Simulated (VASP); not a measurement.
Set up this calculation in VASP 6.6.1, as the native input.

- Task: single point
- Functional: PBE
- Potentials or basis: VASP PAW PBE potentials, release 64 (Pb_d)
- Cutoff: 500 eV
- k mesh: 14 × 14 × 14
- Occupations: gaussian, width 0.1 eV
- Spin: no spin polarisation
- Dipole correction: no
- Further INCAR settings: ALGO = Normal; EDIFF = 1e-06; NBANDS = 13

The structure of Pb lies in POSCAR:

```
Pb
1.0
    0.0000000000      2.5209399518      2.5209399518
    2.5209399518      0.0000000000      2.5209399518
    2.5209399518      2.5209399518      0.0000000000
Pb
1
Direct
    0.0000000000      0.0000000000      0.0000000000
```

One way to write it, as run:

INCAR

```
ALGO     = Normal         # electronic algorithm
EDIFF    = 1E-6           # SCF threshold, eV
ENCUT    = 500            # plane-wave cutoff, eV
GGA      = PE             # functional
GGA_COMPAT= False        
ISIF     = 2              # what is computed and relaxed
ISMEAR   = 0              # smearing method
LASPH    = True           # aspherical terms in the spheres
LCHARG   = True           # write CHGCAR
LELF     = True           # ELF
LREAL    = False          # projectors in reciprocal space
LVHAR    = True         
LWAVE    = False          # write WAVECAR
NBANDS   = 13             # bands
NELM     = 120            # most SCF steps
PREC     = Accurate       # precision mode
SIGMA    = 0.1            # smearing width, eV
```

KPOINTS

```
k-points
0
Gamma
  14 14 14
```

Potentials or basis: VASP PAW PBE potentials, release 64 (Pb_d).

Launch:

```sh
$ cat potpaw_PBE.64/Pb_d/POTCAR > POTCAR
$ mpirun -np 1 vasp_std > vasp.out
```

Results of the run:

| Property | Result |
| --- | --- |
| Pressure | -0.1 GPa |
| Band gap on the k mesh | zero (bands 7 and 8 overlap by 8.44 eV) |

Caveat: spin-orbit coupling is left out, which moves the levels of the heavy elements.

It took 47 s on 1 thread of Intel Xeon 8481C, on a shared host, peak memory 0.18 GiB.
